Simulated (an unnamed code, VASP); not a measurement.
# Two plane-wave programs on ZrF3

POSCAR

```
ZrF3
1.0
    5.1476480000      0.0000000000      0.0000000000
   -2.5738240000      4.4579960000      0.0000000000
   -2.5738240000      1.4859990000      4.6162700000
Zr F
2 6
Direct
    0.0000000000      0.0000000000      0.0000000000
    0.5000000000      0.5000000000      0.5000000000
    0.8523000000      0.3523000000      0.7500000000
    0.6477000000      0.7500000000      0.7500000000
    0.2500000000      0.1477000000      0.7500000000
    0.1477000000      0.6477000000      0.2500000000
    0.3523000000      0.2500000000      0.2500000000
    0.7500000000      0.8523000000      0.2500000000
```

The input INCAR.step1:

```
SYSTEM = ZrF3
ALGO     = Normal         ! electronic algorithm
EDIFF    = 1E-5           ! SCF threshold, eV
ENCUT    = 520            ! plane-wave cutoff, eV
GGA      = PE             ! functional
ISIF     = 2              ! what is computed and relaxed
ISMEAR   = 0              ! smearing method
LASPH    = .True.         ! aspherical terms in the spheres
LCHARG   = .False.        ! write CHGCAR
LREAL    = .False.        ! projectors in reciprocal space
LWAVE    = .True.         ! write WAVECAR
NBANDS   = 43             ! bands
NELM     = 80             ! most SCF steps
PREC     = Accurate       ! precision mode
SIGMA    = 0.0765         ! smearing width, eV
```

The input INCAR.step2:

```
SYSTEM = ZrF3
ALGO     = Normal         ! electronic algorithm
EDIFF    = 1E-7           ! SCF threshold, eV
ENCUT    = 520            ! plane-wave cutoff, eV
GGA      = PE             ! functional
HFSCREEN = 0.2079         ! screening, 1/A
ISIF     = 2              ! what is computed and relaxed
ISMEAR   = 0              ! smearing method
ISTART   = 1            
LASPH    = .True.         ! aspherical terms in the spheres
LCHARG   = .False.        ! write CHGCAR
LHFCALC  = .True.         ! exact exchange
LREAL    = .False.        ! projectors in reciprocal space
LWAVE    = .False.        ! write WAVECAR
NBANDS   = 43             ! bands
NELM     = 80             ! most SCF steps
PREC     = Accurate       ! precision mode
PRECFOCK = Fast         
SIGMA    = 0.0765         ! smearing width, eV
```

KPOINTS

```
k-points
0
Gamma
  3 3 3
  0 0 0
```

Input for the unnamed code:

```yaml
crystal:
  lattice:
    - [5.147648, 0.0, 0.0]
    - [-2.573824, 4.457996, 0.0]
    - [-2.573824, 1.485999, 4.61627]
  atoms:
    - { symbol: Zr, position: [0.0, 0.0, 0.0] }
    - { symbol: Zr, position: [0.5, 0.5, 0.5] }
    - { symbol: F, position: [0.8523, 0.3523, 0.75] }
    - { symbol: F, position: [0.6477, 0.75, 0.75] }
    - { symbol: F, position: [0.25, 0.1477, 0.75] }
    - { symbol: F, position: [0.1477, 0.6477, 0.25] }
    - { symbol: F, position: [0.3523, 0.25, 0.25] }
    - { symbol: F, position: [0.75, 0.8523, 0.25] }
  symmetry: { tolerance: 0.0003 }
kpoints:
  mp_grid: { grid: [3, 3, 3], shift: [0, 0, 0] }
magnetization:
  spin_polarized: false
scf:
  occupations: { method: gaussian, width: 0.0765 }
hamiltonian:
  pseudopotentials: { kind: paw }
  xc: hse06
basis:
  ecutwfc: 420
  fft_grid_basis: typed
output:
  forces: true
  stress: true
  eigenvalues: true
  bader: true
  populations: true
  elf: true
  write_potential: true
  volumetric_format: npy
  dos:
    e_range: [-12, 8]
    de: 0.05
    projected: { site_lists: { F: [F], Zr: [Zr] } }
```

Alike in both runs: task single point; functional HSE06; k mesh 3 × 3 × 3; occupations gaussian, width 0.0765 eV; no spin polarisation.

|  | VASP | unnamed code |
| --- | --- | --- |
| version | VASP 6.6.1 | unnamed code |
| potentials or method | VASP PAW PBE potentials, release 64 (Zr_sv, F) | PAW plane waves |
| plane-wave cutoff (eV) | 520 | 420 |
| valence electrons in the cell | 66 | 66 |

VASP gave:

| Item | Value |
| --- | --- |
| rms of the force components (eV/Å) | 0.722 |

Q: What did the unnamed code give for the same quantities?

A: rms of the force components (eV/Å): 0.680.

Atom by atom the forces differ by 0.042 eV/Å (rms over components). The unnamed code's warnings: filled band counts differ across k points, stress exchange threshold loose, stress scf threshold loose, structure snapped to symmetry.

The k mesh is coarse, so the values compare programs but aren't converged.
